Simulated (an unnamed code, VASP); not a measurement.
One calculation of NaF, two programs

File INCAR:

```
SYSTEM = NaF
ALGO = Normal
EDIFF = 1E-7
EDIFFG = -0.002
ENCUT = 600
GGA = CA
GGA_COMPAT = .False.
IBRION = 2
ISIF = 3
ISMEAR = 0
LASPH = .True.
LCHARG = .False.
LREAL = .False.
LWAVE = .False.
NELM = 120
NELMIN = 4
NSW = 100
PREC = Accurate
SIGMA = 0.02
```

The input KPOINTS:

```
k-points
0
Gamma
  8 8 8
  0 0 0
```

Contents of POSCAR:

```
NaF
1.0
    0.0000000000      2.3150000000      2.3150000000
    2.3150000000      0.0000000000      2.3150000000
    2.3150000000      2.3150000000      0.0000000000
Na F
1 1
Direct
    0.0000000000      0.0000000000      0.0000000000
    0.5000000000      0.5000000000      0.5000000000
```

Input for the unnamed code:

```yaml
crystal:
  lattice:
    - [0.0, 2.315, 2.315]
    - [2.315, 0.0, 2.315]
    - [2.315, 2.315, 0.0]
  atoms:
    - { symbol: Na, position: [0.0, 0.0, 0.0] }
    - { symbol: F, position: [0.5, 0.5, 0.5] }
basis:
  ecutwfc: 420
kpoints:
  mp_grid: { grid: [8, 8, 8] }
hamiltonian:
  xc: lda
  pseudopotentials: { kind: paw, paw: { folder: soft_1 } }
scf:
  occupations: { method: gaussian, width: 0.02 }
output:
  forces: true
  stress: true
  eigenvalues: true
  write_density: true
  write_potential: true
  elf: true
  volumetric_format: npy
relax:
  adjacent_minimum: "off"
  f_tol: 0.002
  max_steps: 80
  cell: { stress_tol: 0.02 }
```

Alike in both runs: task relaxation of cell and atoms; functional LDA; k mesh 8 × 8 × 8; occupations gaussian, width 0.02 eV; no spin polarisation.

|  | VASP | unnamed code |
| --- | --- | --- |
| version | VASP 6.6.1 | unnamed code |
| potentials or method | VASP PAW LDA potentials, release 64 (Na_pv, F), cutoff 600 eV | scalar-relativistic, plane waves, PAW |
| valence electrons in the cell | 14 | 16 |

|  | VASP | unnamed code | unnamed code less VASP |
| --- | --- | --- | --- |
| gap on the k mesh at the Fermi level, each at its own relaxed structure (eV) | 6.46 | 6.46 | -0.005 |
| relaxed volume (Å³/atom) | 11.37 | 11.41 | +0.041 |
| relaxed cell length with the largest relative difference (Å) | 3.180 | 3.184 | +0.0038 |

LDA's correlation is that of Perdew and Zunger in VASP and of Perdew and Wang (1992) in the unnamed code. VASP's potentials hold 14 valence electrons a cell and the unnamed code's 16, so a difference there can come from the potentials and not from the codes.

Time and hardware:

- unnamed code: 2.5 s of wall time on 4 threads of an Arm Neoverse V1, started by `dft run input.yaml --threads 4 --pin off --max-ram 12288MiB --backend cpu --events-out ev --progress --plain --runs-dir out`.

Each time is that of a single run on a shared host, so it is rough. The unnamed code's time covers its whole relaxation, of 8 steps. The unnamed code was a development build.
